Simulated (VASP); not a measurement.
# ZnO in VASP: single point with PBE+D3(BJ)

Aim: the single point of ZnO with PBE+D3(BJ).

Everything below comes from runs of VASP 6.6.1. Logs are shortened: lines on timing, memory, paths and dates and some standing lists are left out, and cuts for length are marked.

## Step 1: The cell of the first run

The cell holds a slab with vacuum, 4 atoms: a = 3.272 Å, b = 3.272 Å, c = 17.500 Å, α = 90.00°, β = 90.00°, γ = 120.00°.

## Step 2: Single point, PBE+D3(BJ)

Input file INCAR:

```
  PREC = Accurate
  ENCUT = 520
  EDIFF = 1E-6
  ISMEAR = 0
  SIGMA = 0.05
  LREAL = F
  LASPH = T
  NELM = 120
  ALGO = Normal
  ISIF = 2
  LWAVE = F
  LCHARG = T
  LDIPOL = T
  IDIPOL = 3
  DIPOL = 0.5 0.5 0.371
  GGA = PE
  IVDW = 12
  LELF = T
  LVHAR = T
  LVACPOTAV = T
  NBANDS = 26
  GGA_COMPAT = F
  NELMDL = -8
```

Input file KPOINTS:

```
regular mesh
0
Gamma
  11 11 1
```

Input file POSCAR:

```
ZnO
1.0
    3.2718507653      0.0000000000      0.0000000000
   -1.6359253827      2.8335058801      0.0000000000
    0.0000000000      0.0000000000     17.5000000000
Zn O
2 2
Direct
    0.3333333333      0.6666666667      0.2571428571
    0.6666666667      1.3333333333      0.4857142857
    0.6666666667      0.3333333333      0.2571428571
    0.3333333333      1.6666666667      0.4857142857
```

Potentials or basis: VASP PAW PBE potentials, release 64 (Zn, O).

Launch:

```sh
$ cat potpaw_PBE.64/Zn/POTCAR potpaw_PBE.64/O/POTCAR > POTCAR
$ mpirun -np 1 vasp_std > vasp.out
```

OUTCAR:

```text
PREC = Accurate
   ENCUT = 520
   EDIFF = 1E-6
   ISMEAR = 0
   LREAL = F
   LASPH = T
   NELM = 120
   ISIF = 2
   GGA = PE
   IVDW = 12
   NELMDL = -8
 IVDW          = 12

 ion  position               nearest neighbor table
   1  0.333  0.667  0.257-   3 1.89   3 1.89   3 1.89
   2  0.667  0.333  0.486-   4 1.89   4 1.89   4 1.89
   3  0.667  0.333  0.257-   1 1.89   1 1.89   1 1.89
   4  0.333  0.667  0.486-   2 1.89   2 1.89   2 1.89

  LATTYP: Found a hexagonal cell.
 ALAT       =     3.2718507653
 C/A-ratio  =     5.3486547081

  Lattice vectors:

 A1 = (   3.2718507653,   0.0000000000,   0.0000000000)
 A2 = (  -1.6359253827,   2.8335058801,   0.0000000000)
 A3 = (   0.0000000000,   0.0000000000,  17.5000000000)

Analysis of symmetry for initial positions (statically):
=====================================================================
 Subroutine PRICEL returns:
 Original cell was already a primitive cell.

 Routine SETGRP: Setting up the symmetry group for a
 hexagonal supercell.

 Subroutine GETGRP returns: Found 12 space group operations
 (whereof  6 operations were pure point group operations)
 out of a pool of 24 trial point group operations.

The static configuration has the point symmetry C_3v.
 The point group associated with its full space group is D_3d.

Analysis of symmetry for dynamics (positions and initial velocities):
=====================================================================
 Subroutine PRICEL returns:
 Original cell was already a primitive cell.

 Routine SETGRP: Setting up the symmetry group for a
 hexagonal supercell.

 Subroutine GETGRP returns: Found 12 space group operations
 (whereof  6 operations were pure point group operations)
 out of a pool of 24 trial point group operations.

The dynamic configuration has the point symmetry C_3v.
 The point group associated with its full space group is D_3d.

 Subroutine INISYM returns: Found 12 space group operations
 (whereof  6 operations are pure point group operations),
 and found     1 'primitive' translations

----------------------------------------------------------------------------------------

                                     Primitive cell

  volume of cell :     162.2391

  direct lattice vectors                    reciprocal lattice vectors
     3.271850765  0.000000000  0.000000000     0.305637412  0.176459842  0.000000000
    -1.635925383  2.833505880  0.000000000     0.000000000  0.352919684  0.000000000
     0.000000000  0.000000000 17.500000000     0.000000000  0.000000000  0.057142857

  length of vectors
     3.271850765  3.271850765 17.500000000     0.352919684  0.352919684  0.057142857

  position of ions in fractional coordinates (direct lattice)
     0.333333333  0.666666667  0.257142857
     0.666666667  0.333333333  0.485714286
     0.666666667  0.333333333  0.257142857
     0.333333333  0.666666667  0.485714286

  ion indices of the primitive-cell ions
   primitive index   ion index
                 1           1
                 2           2
                 3           3
                 4           4

----------------------------------------------------------------------------------------

 KPOINTS: regular mesh

Automatic generation of k-mesh.
 Grid dimensions read from file:
 generate k-points for:   11   11    1

 Generating k-lattice:

  Cartesian coordinates                     Fractional coordinates (reciprocal lattice)
     0.027785219  0.016041804  0.000000000     0.090909091  0.000000000  0.000000000
     0.000000000  0.032083608  0.000000000     0.000000000  0.090909091  0.000000000
     0.000000000  0.000000000  0.057142857     0.000000000  0.000000000  1.000000000

  Length of vectors
     0.032083608  0.032083608  0.057142857

  Shift w.r.t. Gamma in fractional coordinates (k-lattice)
     0.000000000  0.000000000  0.000000000

 Subroutine IBZKPT returns following result:
 ===========================================

 Found     16 irreducible k-points:

 Following reciprocal coordinates:
            Coordinates               Weight
  0.000000  0.000000  0.000000      1.000000
  0.090909 -0.000000  0.000000      6.000000
  0.181818 -0.000000  0.000000      6.000000
  0.272727 -0.000000  0.000000      6.000000
  0.363636  0.000000  0.000000      6.000000
  0.454545  0.000000  0.000000      6.000000
[... 8 lines left out ...]
  0.272727  0.272727  0.000000      6.000000
  0.363636  0.272727  0.000000      6.000000
   k-points           NKPTS =     16   k-points in BZ     NKDIM =     16   number of bands    NBANDS=     26
   number of dos      NEDOS =    301   number of ions     NIONS =      4
   total plane-waves  NPLWV =  80640
   dimension x,y,z NGX =    24 NGY =   24 NGZ =  140
   dimension x,y,z NGXF=    48 NGYF=   48 NGZF=  280
   ions per type =               2   2
   NGX,Y,Z   is equivalent  to a cutoff of  12.19, 12.19, 13.30 a.u.
   NGXF,Y,Z  is equivalent  to a cutoff of  24.39, 24.39, 26.60 a.u.
 SYSTEM =  unknown system
   PREC   = accura    normal or accurate (medium, high low for compatibility)
   ISTART =      0    job   : 0-new  1-cont  2-samecut
   ICHARG =      2    charge: 1-file 2-atom 10-const
   ISPIN  =      1    spin polarized calculation?
   LNONCOLLINEAR =      F non collinear calculations
   LSORBIT =      F    spin-orbit coupling
   LASPH  =      T    aspherical Exc in radial PAW
   ENCUT  =  520.0 eV  38.22 Ry    6.18 a.u.   6.08  6.08 32.54*2*pi/ulx,y,z
   NELM   =    120;   NELMIN=  2; NELMDL= -8     # of ELM steps
   EDIFF  = 0.1E-05   stopping-criterion for ELM
   LREAL  =      F    real-space projection
   EDIFFG = 0.1E-04   stopping-criterion for IOM
   NSW    =      0    number of steps for IOM
   IBRION =     -1    ionic relax: 0-MD 1-quasi-New 2-CG
   NFREE  =      0    steps in history (QN), initial steepest desc. (CG)
   ISIF   =      2    stress and relaxation
   ISYM   =      2    0-nonsym 1-usesym 2-fastsym
   POTIM  = 0.5000    time-step for ionic-motion
   TEBEG  =    0.0;   TEEND  =   0.0 temperature during run
   PSTRESS=    0.0 pullay stress
   NELECT =      36.0000    total number of electrons
   NUPDOWN=      -1.0000    fix difference up-down
   EMIN   =  10.00;   EMAX   =-10.00  energy-range for DOS
   EFERMI =   0.00;   METHOD = LEGACY
   ISMEAR =     0;   SIGMA  =   0.05  broadening in eV -4-tet -1-fermi 0-gaus
   EFERMI_NEDOS =   21; number of points for ismear=-14 and -15
   IALGO  =     38    algorithm
   IMIX   =      4    mixing-type and parameters
     AMIX     =   0.40;   BMIX     =  1.00
     AMIX_MAG =   1.60;   BMIX_MAG =  1.00
  volume/ion in A,a.u.               =      40.56       273.71
  Fermi-wavevector in a.u.,A,eV,Ry     =   0.991114  1.872935 13.365108  0.982308
  Thomas-Fermi vector in A             =   2.122833
   LORBIT       =      0    0 simple, 1 ext, 2 COOP (PROOUT), +10 PAW based schemes
   GGA     = PE    functional components
   LHFCALC =     F    Hartree Fock is set to
   AEXX    =    0.0000 exact exchange contribution
   IVDW    =    12    specifies the selected vdW correction
   LEPSILON=     F    determine dielectric tensor
   LRPA    =     F    only Hartree local field effects (RPA)
 non-spin polarized calculation
 Gauss-broadening in eV      SIGMA  =   0.05
  energy-cutoff  :      520.00
  volume of cell :      162.24
 maximum number of plane-waves:      4412
   NGX = 13   NGY = 13   NGZ = 65

 dipolmoment           0.000000      0.000000      0.000067 electrons x Angstroem

 number of electron      36.0000060 magnetization

 dipolmoment           0.000000      0.000000     -0.000001 electrons x Angstroem

 Free energy of the ion-electron system (eV)
  ---------------------------------------------------
  ext. energy  EPLUGINS =         0.00000000
  ---------------------------------------------------
  free energy    TOTEN  =       -16.98334314 eV

  energy without entropy =      -16.98334314  energy(sigma->0) =      -16.98334314

 E-fermi :  -3.0735     XC(G=0):  -4.1847

 val. band max:       -3.3149082016   @ k =   0.0000   0.0000   0.0000
 cond. band min:      -1.9777000551   @ k =   0.0000   0.0000   0.0000
 fundamental gap:      1.3372081466
 Fermi energy:        -3.0735339505

 k-point     1 :       0.0000    0.0000    0.0000
  band No.  band energies     occupation
      1     -20.8666      2.00000
      2     -20.8512      2.00000
      3      -9.4901      2.00000
      4      -9.4901      2.00000
      5      -9.4896      2.00000
      6      -9.4896      2.00000
[... 18 lines left out ...]
     25       4.0710      0.00000
     26       6.9189      0.00000

 k-point     2 :       0.0909   -0.0000    0.0000
  band No.  band energies     occupation
      1     -20.8288      2.00000
      2     -20.8140      2.00000
      3      -9.5080      2.00000
      4      -9.5070      2.00000
      5      -9.4341      2.00000
      6      -9.4332      2.00000
[... 18 lines left out ...]
     25       4.1658      0.00000
     26       6.9638      0.00000

 k-point     3 :       0.1818   -0.0000    0.0000
  band No.  band energies     occupation
      1     -20.7262      2.00000
      2     -20.7129      2.00000
      3      -9.5369      2.00000
      4      -9.5329      2.00000
      5      -9.2734      2.00000
      6      -9.2719      2.00000
[... 18 lines left out ...]
     25       4.6083      0.00000
     26       7.1044      0.00000

 k-point     4 :       0.2727   -0.0000    0.0000
  band No.  band energies     occupation
      1     -20.5884      2.00000
      2     -20.5777      2.00000
      3      -9.5215      2.00000
      4      -9.5136      2.00000
      5      -9.0341      2.00000
      6      -9.0321      2.00000
[... 18 lines left out ...]
     25       5.2919      0.00000
     26       6.4858      0.00000

 k-point     5 :       0.3636    0.0000    0.0000
  band No.  band energies     occupation
      1     -20.4581      2.00000
      2     -20.4507      2.00000
      3      -9.4279      2.00000
      4      -9.4163      2.00000
      5      -8.7721      2.00000
      6      -8.7700      2.00000
[... 18 lines left out ...]
     25       5.3791      0.00000
     26       5.9765      0.00000

 k-point     6 :       0.4545    0.0000    0.0000
  band No.  band energies     occupation
      1     -20.3788      2.00000
      2     -20.3741      2.00000
      3      -9.3088      2.00000
      4      -9.2949      2.00000
      5      -8.6109      2.00000
      6      -8.6029      2.00000
[... 195 lines left out ...]
 k-point    13 :       0.2727    0.1818    0.0000
  band No.  band energies     occupation
      1     -20.4116      2.00000
      2     -20.4054      2.00000
      3      -9.3367      2.00000
      4      -9.3308      2.00000
      5      -8.6096      2.00000
      6      -8.6057      2.00000
[... 18 lines left out ...]
     25       5.6273      0.00000
     26       6.0786      0.00000

 k-point    14 :       0.3636    0.1818    0.0000
  band No.  band energies     occupation
      1     -20.3452      2.00000
      2     -20.3417      2.00000
      3      -9.1902      2.00000
      4      -9.1841      2.00000
      5      -8.5949      2.00000
      6      -8.5892      2.00000
[... 18 lines left out ...]
     25       6.0273      0.00000
     26       6.4502      0.00000

 k-point    15 :       0.2727    0.2727    0.0000
  band No.  band energies     occupation
      1     -20.3405      2.00000
      2     -20.3371      2.00000
      3      -9.1630      2.00000
      4      -9.1610      2.00000
      5      -8.5847      2.00000
      6      -8.5765      2.00000
[... 18 lines left out ...]
     25       5.9298      0.00000
     26       6.6231      0.00000

 k-point    16 :       0.3636    0.2727    0.0000
  band No.  band energies     occupation
      1     -20.3134      2.00000
      2     -20.3121      2.00000
      3      -9.0733      2.00000
      4      -9.0719      2.00000
      5      -8.5884      2.00000
      6      -8.5875      2.00000
[... 18 lines left out ...]
     25       6.0270      0.00000
     26       7.0416      0.00000

------------------------ aborting loop because EDIFF is reached ----------------------------------------

 Edisp (eV)   -0.42963

 E8    (eV) :    -0.1667

  FORCE on cell =-STRESS in cart. coord.  units (eV):
  Direction    XX          YY          ZZ          XY          YZ          ZX
  --------------------------------------------------------------------------------------
  -------------------------------------------------------------------------------------
  Total       0.45608     0.45608    -0.53701    -0.00000     0.00000     0.00000
  in kB       4.50400     4.50400    -5.30322    -0.00000     0.00000     0.00000
  external pressure =        1.23 kB  Pullay stress =        0.00 kB

 VOLUME and BASIS-vectors are now :
 -----------------------------------------------------------------------------
  energy-cutoff  :      520.00
  volume of cell :      162.24
      direct lattice vectors                 reciprocal lattice vectors
     3.271850765  0.000000000  0.000000000     0.305637412  0.176459842  0.000000000
    -1.635925383  2.833505880  0.000000000     0.000000000  0.352919684  0.000000000
     0.000000000  0.000000000 17.500000000     0.000000000  0.000000000  0.057142857

 POSITION                                       TOTAL-FORCE (eV/Angst)
 -----------------------------------------------------------------------------------
     -0.00000      1.88900      4.50000         0.000000      0.000000      0.097746
      1.63593      0.94450      8.50000         0.000000     -0.000000     -0.097746
      1.63593      0.94450      4.50000         0.000000      0.000000      0.023031
     -0.00000      1.88900      8.50000        -0.000000     -0.000000     -0.023031
 -----------------------------------------------------------------------------------
    total drift:                               -0.000000      0.000000     -0.000038

  FREE ENERGIE OF THE ION-ELECTRON SYSTEM (eV)
  ---------------------------------------------------
  free  energy   TOTEN  =       -17.4129705035 eV

  energy  without entropy=      -17.4129705035  energy(sigma->0) =      -17.41297050

 vacuum level on the upper side and lower side of the slab         1.852         1.852
```

It took 2.1 min on 1 thread of AMD EPYC 7R43 (Zen 3), shared host; peak memory 0.26 GiB.

Results:

```
Free energy                : -17.4130 eV
Largest force              : 0.098 eV/Å
Band gap on the k mesh     : 1.34 eV
Dispersion energy per atom : -0.107 eV
```

Forces on the atoms (eV/Å):
```
Zn   0.000  0.000  0.098
Zn   0.000  0.000 -0.098
O    0.000  0.000  0.023
O    0.000  0.000 -0.023
```

Levels at points of the mesh, in eV from the valence-band top:
| k point | band 15 | band 16 | band 17 | band 18 | band 19 | band 20 | band 21 | band 22 |
| --- | --- | --- | --- | --- | --- | --- | --- | --- |
| (0.00, 0.00, 0.00) | -0.01 | -0.01 | 0.00 | 0.00 | 1.34 | 2.16 | 4.51 | 5.13 |
